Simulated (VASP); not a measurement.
# S (P4_2/mnm) in VASP: further runs

Runs on S. Level: PBEsol. Tasks: single point.

Program: VASP 6.6.1. These are calculated values, not measurements. Logs are shortened: lines on timing, memory, paths and dates and some standing lists are left out, and cuts for length are marked.

## 1. The cell of the first run

The structure is tetragonal, space group P4_2/mnm (No. 136). Conventional cell: a = 4.478 Å, b = 4.478 Å, c = 2.417 Å, α = 90.00°, β = 90.00°, γ = 90.00°. Within 2.7 Å of S (site symmetry m2m) lie 11 S at 2.00 to 2.67 Å.

## 2. Single point, PBEsol

The input, INCAR:

```
SYSTEM = S
PREC = Accurate ; ENCUT = 500
EDIFF = 1E-6 ; ISMEAR = -1
SIGMA = 0.02 ; LREAL = .False.
LASPH = .True. ; NELM = 120
ALGO = Normal ; ISIF = 2
LWAVE = .False. ; LCHARG = .False.
GGA = PS ; NBANDS = 20
GGA_COMPAT = .False.
```

The input, KPOINTS:

```
regular mesh
0
Gamma
  5 5 8
  0 0 0
```

The input, POSCAR:

```
S
1.0
    4.4784099028      0.0000000000      0.0000000000
    0.0000000000      4.4784099028      0.0000000000
    0.0000000000      0.0000000000      2.4173246556
S
4
Direct
    0.8418239598      0.8418239598      0.5000000000
    0.1581760402      0.1581760402      0.5000000000
    0.3418239598      0.6581760402      0.0000000000
    0.6581760402      0.3418239598      0.0000000000
```

Potentials or basis: VASP PAW PBE potentials, release 64 (S).

Run with:

```sh
$ cat potpaw_PBE.64/S/POTCAR > POTCAR
$ mpirun -np 1 vasp_std > vasp.out
```

OUTCAR:

```text
SYSTEM = S
   PREC = Accurate
   ENCUT = 500
   EDIFF = 1E-6
   ISMEAR = -1
   LREAL = .False.
   LASPH = .True.
   NELM = 120
   ISIF = 2
   GGA = PS

 ion  position               nearest neighbor table
   1  0.842  0.842  0.500-   2 2.00   3 2.67   4 2.67   3 2.67   4 2.67   4 2.67   4 2.67   3 2.67
                             3 2.67
   2  0.158  0.158  0.500-   1 2.00   3 2.67   4 2.67   3 2.67   4 2.67   3 2.67   3 2.67   4 2.67
                             4 2.67
   3  0.342  0.658  0.000-   4 2.00   2 2.67   1 2.67   1 2.67   2 2.67   2 2.67   2 2.67   1 2.67
                             1 2.67
   4  0.658  0.342  0.000-   3 2.00   2 2.67   1 2.67   1 2.67   2 2.67   1 2.67   1 2.67   2 2.67
                             2 2.67

  LATTYP: Found a simple tetragonal cell.
 ALAT       =     4.4784099028
 C/A-ratio  =     0.5397729793

  Lattice vectors:

 A1 = (   4.4784099028,   0.0000000000,   0.0000000000)
 A2 = (   0.0000000000,   4.4784099028,   0.0000000000)
 A3 = (   0.0000000000,   0.0000000000,   2.4173246556)

Analysis of symmetry for initial positions (statically):
=====================================================================
 Subroutine PRICEL returns:
 Original cell was already a primitive cell.

 Routine SETGRP: Setting up the symmetry group for a
 simple tetragonal supercell.

 Subroutine GETGRP returns: Found 16 space group operations
 (whereof  8 operations were pure point group operations)
 out of a pool of 16 trial point group operations.

The static configuration has the point symmetry D_2h.
 The point group associated with its full space group is D_4h.

Analysis of symmetry for dynamics (positions and initial velocities):
=====================================================================
 Subroutine PRICEL returns:
 Original cell was already a primitive cell.

 Routine SETGRP: Setting up the symmetry group for a
 simple tetragonal supercell.

 Subroutine GETGRP returns: Found 16 space group operations
 (whereof  8 operations were pure point group operations)
 out of a pool of 16 trial point group operations.

The dynamic configuration has the point symmetry D_2h.
 The point group associated with its full space group is D_4h.

 Subroutine INISYM returns: Found 16 space group operations
 (whereof  8 operations are pure point group operations),
 and found     1 'primitive' translations

----------------------------------------------------------------------------------------

                                     Primitive cell

  volume of cell :      48.4822

  direct lattice vectors                    reciprocal lattice vectors
     4.478409903  0.000000000  0.000000000     0.223293540  0.000000000  0.000000000
     0.000000000  4.478409903  0.000000000     0.000000000  0.223293540  0.000000000
     0.000000000  0.000000000  2.417324656     0.000000000  0.000000000  0.413680470

  length of vectors
     4.478409903  4.478409903  2.417324656     0.223293540  0.223293540  0.413680470

  position of ions in fractional coordinates (direct lattice)
     0.841823960  0.841823960  0.500000000
     0.158176040  0.158176040  0.500000000
     0.341823960  0.658176040  0.000000000
     0.658176040  0.341823960  0.000000000

  ion indices of the primitive-cell ions
   primitive index   ion index
                 1           1
                 2           2
                 3           3
                 4           4

----------------------------------------------------------------------------------------

 KPOINTS: regular mesh

Automatic generation of k-mesh.
 Grid dimensions read from file:
 generate k-points for:    5    5    8

 Generating k-lattice:

  Cartesian coordinates                     Fractional coordinates (reciprocal lattice)
     0.044658708  0.000000000  0.000000000     0.200000000  0.000000000  0.000000000
     0.000000000  0.044658708  0.000000000     0.000000000  0.200000000  0.000000000
     0.000000000  0.000000000  0.051710059     0.000000000  0.000000000  0.125000000

  Length of vectors
     0.044658708  0.044658708  0.051710059

  Shift w.r.t. Gamma in fractional coordinates (k-lattice)
     0.000000000  0.000000000  0.000000000

 Subroutine IBZKPT returns following result:
 ===========================================

 Found     30 irreducible k-points:

 Following reciprocal coordinates:
            Coordinates               Weight
  0.000000  0.000000  0.000000      1.000000
  0.200000  0.000000  0.000000      4.000000
  0.400000  0.000000  0.000000      4.000000
  0.200000  0.200000  0.000000      4.000000
  0.400000  0.200000  0.000000      8.000000
  0.400000  0.400000  0.000000      4.000000
[... 16 lines left out ...]
  0.400000  0.200000  0.375000     16.000000
  0.400000  0.400000  0.375000      8.000000
 [... further k-points ...]
   k-points           NKPTS =     30   k-points in BZ     NKDIM =     30   number of bands    NBANDS=     20
   number of dos      NEDOS =    301   number of ions     NIONS =      4
   total plane-waves  NPLWV =  23328
   dimension x,y,z NGX =    36 NGY =   36 NGZ =   18
   dimension x,y,z NGXF=    72 NGYF=   72 NGZF=   36
   ions per type =               4
   NGX,Y,Z   is equivalent  to a cutoff of  13.36, 13.36, 12.38 a.u.
   NGXF,Y,Z  is equivalent  to a cutoff of  26.73, 26.73, 24.76 a.u.
 SYSTEM =  S
   PREC   = accura    normal or accurate (medium, high low for compatibility)
   ISTART =      0    job   : 0-new  1-cont  2-samecut
   ICHARG =      2    charge: 1-file 2-atom 10-const
   ISPIN  =      1    spin polarized calculation?
   LNONCOLLINEAR =      F non collinear calculations
   LSORBIT =      F    spin-orbit coupling
   LASPH  =      T    aspherical Exc in radial PAW
   ENCUT  =  500.0 eV  36.75 Ry    6.06 a.u.   8.17  8.17  4.41*2*pi/ulx,y,z
   NELM   =    120;   NELMIN=  2; NELMDL= -5     # of ELM steps
   EDIFF  = 0.1E-05   stopping-criterion for ELM
   LREAL  =      F    real-space projection
   EDIFFG = 0.1E-04   stopping-criterion for IOM
   NSW    =      0    number of steps for IOM
   IBRION =     -1    ionic relax: 0-MD 1-quasi-New 2-CG
   NFREE  =      0    steps in history (QN), initial steepest desc. (CG)
   ISIF   =      2    stress and relaxation
   ISYM   =      2    0-nonsym 1-usesym 2-fastsym
   POTIM  = 0.5000    time-step for ionic-motion
   TEBEG  =    0.0;   TEEND  =   0.0 temperature during run
   PSTRESS=    0.0 pullay stress
   NELECT =      24.0000    total number of electrons
   NUPDOWN=      -1.0000    fix difference up-down
   EMIN   =  10.00;   EMAX   =-10.00  energy-range for DOS
   EFERMI =   0.00;   METHOD = LEGACY
   ISMEAR =    -1;   SIGMA  =   0.02  broadening in eV -4-tet -1-fermi 0-gaus
   EFERMI_NEDOS =   21; number of points for ismear=-14 and -15
   IALGO  =     38    algorithm
   IMIX   =      4    mixing-type and parameters
     AMIX     =   0.40;   BMIX     =  1.00
     AMIX_MAG =   1.60;   BMIX_MAG =  1.00
  volume/ion in A,a.u.               =      12.12        81.79
  Fermi-wavevector in a.u.,A,eV,Ry     =   1.295044  2.447277 22.818843  1.677138
  Thomas-Fermi vector in A             =   2.426588
   LORBIT       =      0    0 simple, 1 ext, 2 COOP (PROOUT), +10 PAW based schemes
   GGA     = PS    functional components
   LHFCALC =     F    Hartree Fock is set to
   AEXX    =    0.0000 exact exchange contribution
   IVDW    =     0    specifies the selected vdW correction
   LEPSILON=     F    determine dielectric tensor
   LRPA    =     F    only Hartree local field effects (RPA)
 non-spin polarized calculation
  energy-cutoff  :      500.00
  volume of cell :       48.48
 maximum number of plane-waves:      1247
 NGX is ok and might be reduce to    36

 number of electron      23.9999997 magnetization

 Free energy of the ion-electron system (eV)
  ---------------------------------------------------
  ext. energy  EPLUGINS =         0.00000000
  ---------------------------------------------------
  free energy    TOTEN  =       -13.48277542 eV

  energy without entropy =      -13.48073967  energy(sigma->0) =      -13.48175755

 E-fermi :  11.6591     XC(G=0): -12.4641

 val. band max:       11.6586667011   @ k =   0.2000   0.2000   0.2500
 cond. band min:      11.7043593927   @ k =   0.0000   0.0000   0.3750
 fundamental gap:      0.0456926916
 Fermi energy:        11.6591299338

 k-point     1 :       0.0000    0.0000    0.0000
  band No.  band energies     occupation
      1      -8.7664      2.00000
      2      -4.4787      2.00000
      3      -2.2945      2.00000
      4      -2.2945      2.00000
      5       3.5096      2.00000
      6       4.1992      2.00000
[... 12 lines left out ...]
     19      22.5765      0.00000
     20      22.5765      0.00000

 k-point     2 :       0.2000    0.0000    0.0000
  band No.  band energies     occupation
      1      -8.5239      2.00000
      2      -5.3371      2.00000
      3      -2.0824      2.00000
      4      -1.7242      2.00000
      5       2.7207      2.00000
      6       3.7160      2.00000
[... 12 lines left out ...]
     19      21.7892      0.00000
     20      21.9584      0.00000

 k-point     3 :       0.4000    0.0000    0.0000
  band No.  band energies     occupation
      1      -7.8116      2.00000
      2      -6.6897      2.00000
      3      -1.5374      2.00000
      4      -1.1949      2.00000
      5       1.6435      2.00000
      6       2.1518      2.00000
[... 12 lines left out ...]
     19      20.5741      0.00000
     20      21.1820      0.00000

 k-point     4 :       0.2000    0.2000    0.0000
  band No.  band energies     occupation
      1      -8.2894      2.00000
      2      -5.6517      2.00000
      3      -2.8460      2.00000
      4      -1.0811      2.00000
      5       1.8766      2.00000
      6       4.8370      2.00000
[... 12 lines left out ...]
     19      21.2136      0.00000
     20      22.1273      0.00000

 k-point     5 :       0.4000    0.2000    0.0000
  band No.  band energies     occupation
      1      -7.6112      2.00000
      2      -6.6028      2.00000
      3      -2.6823      2.00000
      4      -1.7842      2.00000
      5       2.4757      2.00000
      6       3.8388      2.00000
[... 12 lines left out ...]
     19      20.0491      0.00000
     20      20.3515      0.00000

 k-point     6 :       0.4000    0.4000    0.0000
  band No.  band energies     occupation
      1      -7.0890      2.00000
      2      -6.6094      2.00000
      3      -3.5005      2.00000
      4      -3.0318      2.00000
      5       4.4472      2.00000
      6       5.8989      2.00000
[... 12 lines left out ...]
     19      19.6707      0.00000
     20      20.2719      0.00000

 k-point     7 :       0.0000    0.0000    0.1250
  band No.  band energies     occupation
      1      -8.4110      2.00000
      2      -4.1805      2.00000
      3      -1.9423      2.00000
      4      -1.9423      2.00000
      5       3.8662      2.00000
      6       4.5112      2.00000
[... 12 lines left out ...]
     19      22.6302      0.00000
     20      22.6305      0.00000
[... 277 lines left out ...]
 k-point    20 :       0.2000    0.0000    0.3750
  band No.  band energies     occupation
      1      -5.4585      2.00000
      2      -2.9857      2.00000
      3       0.5374      2.00000
      4       0.8599      2.00000
      5       2.9890      2.00000
      6       3.9142      2.00000
[... 12 lines left out ...]
     19      19.5267      0.00000
     20      22.5130      0.00000

 k-point    21 :       0.4000    0.0000    0.3750
  band No.  band energies     occupation
      1      -4.8269      2.00000
      2      -3.8981      2.00000
      3       0.6806      2.00000
      4       0.9771      2.00000
      5       3.2813      2.00000
      6       3.5384      2.00000
[... 12 lines left out ...]
     19      19.3962      0.00000
     20      20.2831      0.00000

 k-point    22 :       0.2000    0.2000    0.3750
  band No.  band energies     occupation
      1      -5.2482      2.00000
      2      -3.1848      2.00000
      3       0.2421      2.00000
      4       0.8489      2.00000
      5       2.8639      2.00000
      6       4.2866      2.00000
[... 12 lines left out ...]
     19      19.3566      0.00000
     20      21.1576      0.00000

 k-point    23 :       0.4000    0.2000    0.3750
  band No.  band energies     occupation
      1      -4.6557      2.00000
      2      -3.8404      2.00000
      3       0.2023      2.00000
      4       0.6722      2.00000
      5       2.7270      2.00000
      6       3.5404      2.00000
[... 12 lines left out ...]
     19      19.2566      0.00000
     20      20.2324      0.00000

 k-point    24 :       0.4000    0.4000    0.3750
  band No.  band energies     occupation
      1      -4.2281      2.00000
      2      -3.8623      2.00000
      3      -0.3625      2.00000
      4      -0.0663      2.00000
      5       2.9029      2.00000
      6       3.3989      2.00000
[... 12 lines left out ...]
     19      19.1811      0.00000
     20      20.3161      0.00000

 [... further k-points ...]

------------------------ aborting loop because EDIFF is reached ----------------------------------------

  FORCE on cell =-STRESS in cart. coord.  units (eV):
  Direction    XX          YY          ZZ          XY          YZ          ZX
  --------------------------------------------------------------------------------------
  -------------------------------------------------------------------------------------
  Total       13.4248923     13.4248923     13.6746100      0.0000000      0.0000000      0.0000000
  in kB      443.6482042    443.6482042    451.9005459      0.0000000      0.0000000      0.0000000
  external PRESSURE =     446.3989848 kB  Pullay stress =       0.0000000 kB

 VOLUME and BASIS-vectors are now :
 -----------------------------------------------------------------------------
  energy-cutoff  :      500.00
  volume of cell :       48.48
      direct lattice vectors                 reciprocal lattice vectors
     4.478409903  0.000000000  0.000000000     0.223293540  0.000000000  0.000000000
     0.000000000  4.478409903  0.000000000     0.000000000  0.223293540  0.000000000
     0.000000000  0.000000000  2.417324656     0.000000000  0.000000000  0.413680470

 POSITION                                       TOTAL-FORCE (eV/Angst)
 -----------------------------------------------------------------------------------
      3.77003      3.77003      1.20866         0.099169      0.099169      0.000000
      0.70838      0.70838      1.20866        -0.099169     -0.099169      0.000000
      1.53083      2.94758      0.00000         0.099169     -0.099169      0.000000
      2.94758      1.53083      0.00000        -0.099169      0.099169      0.000000
 -----------------------------------------------------------------------------------
    total drift:                               -0.000000     -0.000000      0.000000

  FREE ENERGIE OF THE ION-ELECTRON SYSTEM (eV)
  ---------------------------------------------------
  free  energy   TOTEN  =       -13.4827754229 eV

  energy  without entropy=      -13.4807396704  energy(sigma->0) =      -13.48175755
```

Wall time 17 s (1 thread of Intel Xeon 8481C, shared host); peak memory 0.16 GiB.

Results:

```
Free energy            : -13.4828 eV
Pressure               : 44.6 GPa
Largest force          : 0.140 eV/Å
Band gap on the k mesh : zero (bands 12 and 13 overlap by 6.49 eV)
```

Forces on the atoms (eV/Å):
```
S    0.099  0.099  0.000
S   -0.099 -0.099  0.000
S    0.099 -0.099  0.000
S   -0.099  0.099  0.000
```

Stress tensor (GPa, compression positive):
```
44.36  0.00  0.00
 0.00 44.36  0.00
 0.00  0.00 45.19
```

Caveat: the cell stands under pressure; the PAW data sets were made with another functional, which shifts forces and pressure a little.

## 3. Single point, PBEsol

This run uses another cell than the first one, of 14.91 Å³/atom.

The input, INCAR:

```
SYSTEM = S
PREC = Accurate
ENCUT = 500
EDIFF = 1E-6
ISMEAR = -1
SIGMA = 0.02
LREAL = .False.
LASPH = .True.
NELM = 120
ALGO = Normal
ISIF = 2
LWAVE = .False.
LCHARG = .False.
GGA = PS
NBANDS = 20
GGA_COMPAT = .False.
```

KPOINTS is that of step 2.

The input, POSCAR:

```
S
1.0
    4.9215909941      0.0000000000      0.0000000000
    0.0000000000      4.9215909941      0.0000000000
    0.0000000000      0.0000000000      2.4628014366
S
4
Direct
    0.8553932943      0.8553932943      0.5000000000
    0.1446067057      0.1446067057      0.5000000000
    0.3553932943      0.6446067057      0.0000000000
    0.6446067057      0.3553932943      0.0000000000
```

Potentials or basis: VASP PAW PBE potentials, release 64 (S).

Run with:

```sh
$ cat potpaw_PBE.64/S/POTCAR > POTCAR
$ mpirun -np 1 vasp_std > vasp.out
```

It took 9.7 s on 1 thread of Intel Xeon 8481C, shared host; peak memory 0.16 GiB.

The run converged. Its results:

* Free energy: -15.5150 eV
* Pressure: 14.6 GPa
* Largest force: 0.138 eV/Å
* Band gap on the k mesh: zero (bands 12 and 13 overlap by 6.03 eV)

Forces on the atoms (eV/Å):
```
S    0.097  0.097  0.000
S   -0.097 -0.097  0.000
S    0.097 -0.097  0.000
S   -0.097  0.097  0.000
```

Stress tensor (GPa, compression positive):
```
14.39  0.00  0.00
 0.00 14.39  0.00
 0.00  0.00 15.06
```

Levels at points of the mesh, in eV from the Fermi level:
```
           k point  band 9  band 10  band 11  band 12  band 13  band 14  band 15  band 16
(0.00, 0.00, 0.00)   -5.48     1.68     1.74     3.36     4.28     4.28     5.28     5.28
(0.00, 0.00, 0.50)   -3.39    -3.39    -2.03    -2.03    -1.06    -1.06     2.30     2.30
```

Caveat: the cell stands under pressure; the PAW data sets were made with another functional, which shifts forces and pressure a little.

## 4. Single point, PBEsol

This run uses another cell than the first one, of 13.26 Å³/atom.

The input, INCAR:

```
SYSTEM = S
  PREC = Accurate
  ENCUT = 500
  EDIFF = 1E-6
  ISMEAR = -1
  SIGMA = 0.02
  LREAL = .FALSE.
  LASPH = .TRUE.
  NELM = 120
  ALGO = Normal
  ISIF = 2
  LWAVE = .FALSE.
  LCHARG = .FALSE.
  GGA = PS
  NBANDS = 20
  GGA_COMPAT = .FALSE.
```

The input, KPOINTS:

```
Automatic mesh
0
G
  5 5 8
  0 0 0
```

The input, POSCAR:

```
S
1.0
    4.7183114480      0.0000000000      0.0000000000
    0.0000000000      4.7183114480      0.0000000000
    0.0000000000      0.0000000000      2.3830109608
S
4
Direct
    0.8487069529      0.8487069529      0.5000000000
    0.1512930471      0.1512930471      0.5000000000
    0.3487069529      0.6512930471      0.0000000000
    0.6512930471      0.3487069529      0.0000000000
```

Run with:

```sh
$ cat potpaw_PBE.64/S/POTCAR > POTCAR
$ mpirun -np 1 vasp_std > vasp.out
```

Run time: 21 s. Hardware: 1 thread of Intel Xeon 8481C, shared host; peak memory 0.16 GiB.

Results (log left out):

```
Free energy            : -14.6010 eV
Pressure               : 29.6 GPa
Largest force          : 0.135 eV/Å
Band gap on the k mesh : zero (bands 12 and 13 overlap by 7.19 eV)
```

Forces on the atoms (eV/Å):
```
S    0.095  0.095  0.000
S   -0.095 -0.095  0.000
S    0.095 -0.095  0.000
S   -0.095  0.095  0.000
```

Stress tensor (GPa, compression positive):
```
29.38  0.00  0.00
 0.00 29.38  0.00
 0.00  0.00 30.12
```

Levels at points of the mesh, in eV from the Fermi level:
| k point | band 9 | band 10 | band 11 | band 12 | band 13 | band 14 | band 15 | band 16 | band 17 | band 18 |
| --- | --- | --- | --- | --- | --- | --- | --- | --- | --- | --- |
| (0.00, 0.00, 0.00) | -5.96 | 2.08 | 2.29 | 4.38 | 4.65 | 4.65 | 5.93 | 5.93 | 7.15 | 8.02 |
| (0.00, 0.00, 0.50) | -3.30 | -3.30 | -1.99 | -1.99 | -1.66 | -1.66 | 1.87 | 1.87 | 3.87 | 3.87 |

Caveat: the cell stands under pressure; the PAW data sets were made with another functional, which shifts forces and pressure a little.

## 5. The runs side by side

| cell | gap on the mesh (eV) | pressure (GPa) | largest force (eV/Å) |
| --- | --- | --- | --- |
| a = 4.478, b = 4.478, c = 2.417 Å, 4 atoms, atomic positions A | none | 44.6 | 0.14 |
| a = 4.922, b = 4.922, c = 2.463 Å, 4 atoms, atomic positions B | none | 14.6 | 0.14 |
| a = 4.718, b = 4.718, c = 2.383 Å, 4 atoms, atomic positions C | none | 29.6 | 0.13 |

Alike in all rows: task single point; level PBEsol; potentials or basis VASP PAW PBE potentials, release 64 (S); no spin polarisation; k mesh 5 × 5 × 8; cutoff (eV) 500; smearing fermi-dirac 0.02 eV.

Caveats: the cell stands under pressure; the PAW data sets were made with another functional, which shifts forces and pressure a little.

Absolute energies hang on the potentials; compare differences alone.

The gap in the log of VASP goes by the Fermi energy; the results here count the filled bands.